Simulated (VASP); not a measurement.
Crystal: WF.

```xyz
2
Lattice="1.3659 0.7886 5.0696 -1.3659 0.7886 5.0696 0.0000 -1.5772 5.0696" Properties=species:S:1:pos:R:3 pbc="T T T"
W     0.0000    0.0000   12.3818
F     0.0000    0.0000   14.2525
```

- Program: VASP 6.6.1
- Task: relaxation of cell and atoms
- Functional: PBE
- Dispersion: D4
- Potentials or basis: VASP PAW PBE potentials, release 64 (W_sv, F)
- Cutoff: 600 eV
- k mesh: 11 × 11 × 11
- Occupations: fermi-dirac, width 0.05 eV
- Spin: no spin polarisation

At the start: pressure -0.9 GPa; volume 16.38 Å³/atom.

Question: Where does the relaxation end?

Answer: Over 15 steps the energy falls by 29.9 meV/atom and the volume is 14.45 Å³/atom (-11.8 %); space group R3m (No. 160, to 0.1 Å) before and after.

Step by step:
```
step  energy change (eV)  largest force (eV/Å)  pressure (GPa)  volume (Å³)
   1              0.0000                0.4106           -0.88        32.76
   2              0.0055                0.6080           -2.50        32.34
   3             -0.0038                0.0080           -1.57        32.60
   4             -0.0115                0.1336            0.22        31.94
   5             -0.0145                0.2867            2.25        31.29
   6             -0.0190                0.2739            2.17        31.14
   7             -0.0312                0.2606            1.94        30.68
   8             -0.0490                0.3329            2.15        29.75
   9             -0.0343                0.8523            4.83        27.88
  10             -0.0506                0.6079            3.28        29.04
  11             -0.0588                0.1892            1.03        28.96
  12             -0.0598                0.0302           -0.24        28.91
  13             -0.0599                0.0025           -0.06        28.91
  14             -0.0598                0.0143           -0.12        28.91
  15             -0.0598                0.0009           -0.07        28.90
```

Final structure:
```
CELL_PARAMETERS angstrom
1.35988 0.78513 4.51152
-1.35988 0.78513 4.51152
0.00000 -1.57026 4.51152
ATOMIC_POSITIONS crystal
W 0.80485 0.80485 0.80485
F 0.94639 0.94639 0.94639
```

Caveat: an odd number of electrons without spin polarisation forces a metal; a magnetic or distorted state may lie lower.

The PBE+D4 cell relaxation behind this (2 atoms in its input) took 33 min (wall time) on one MPI rank of Intel Xeon 6975P-C (Granite Rapids). The command was `mpirun -np 1 vasp_std > vasp.out`. The host was shared with other jobs, which can slow a run.
